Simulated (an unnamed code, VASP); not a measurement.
# TaSi2 in VASP and in the unnamed code

```xyz
12
Lattice="4.8057 0.0000 0.0000 -2.4029 4.1619 0.0000 0.0000 0.0000 21.5973" Properties=species:S:1:pos:R:3 pbc="T T T"
Ta    1.2014    2.0809    7.5563
Ta   -1.2014    2.0809    9.7307
Ta    2.4029    0.0000   11.8666
Ta    1.2014    2.0809   14.0411
Si   -1.1596    3.4414    7.4181
Si    3.5625    0.7205    7.4181
Si    1.2721    3.4869    9.6761
Si    1.1308    0.6749    9.6761
Si    2.3837    2.8451   11.9212
Si    0.0191    1.3168   11.9212
Si   -1.1573    3.4455   14.1793
Si    3.5601    0.7164   14.1793
```

Alike in both runs: functional PBE; k mesh 9 × 9 × 1; occupations gaussian, width 0.1 eV; no spin polarisation.

The unnamed code relaxed the structure, and its values are those at the end. VASP's run is a single point on that final structure, the one shown.

|  | VASP | unnamed code |
| --- | --- | --- |
| version | VASP 6.6.1 | unnamed code |
| potentials or method | VASP PAW PBE potentials, release 64 (Ta_pv, Si) | scalar-relativistic, plane waves, PAW |
| plane-wave cutoff (eV) | 520 | 420 |
| valence electrons in the cell | 76 | 84 |

```csv
,VASP,unnamed code,unnamed code less VASP
gap on the k mesh at the Fermi level (eV),none,none,-
rms of the force components (eV/Å),0.006,0.006,-0.0003
"work function, face that differs most (eV)",4.17,4.17,-0.001
```

A gap of «none» marks a metal or a gap that the smearing closes. VASP's potentials hold 76 valence electrons a cell and the unnamed code's 84, so a difference there can come from the potentials and not from the codes. The unnamed code's warnings: xc potential rough in thin density.

Neither program's run includes spin-orbit coupling.

Time and hardware:

- unnamed code: 25 min of wall time on 1 thread of an Intel Xeon at 2.5 GHz (Skylake/Cascade Lake), started by `dft run input.yaml --threads 1 --pin off --max-ram 2560MiB --backend cpu --events-out ev --progress --plain --runs-dir out`.

Each run was timed once on a shared host, so it is rough. The unnamed code's time covers its whole relaxation, of 7 steps. The unnamed code was a development build.
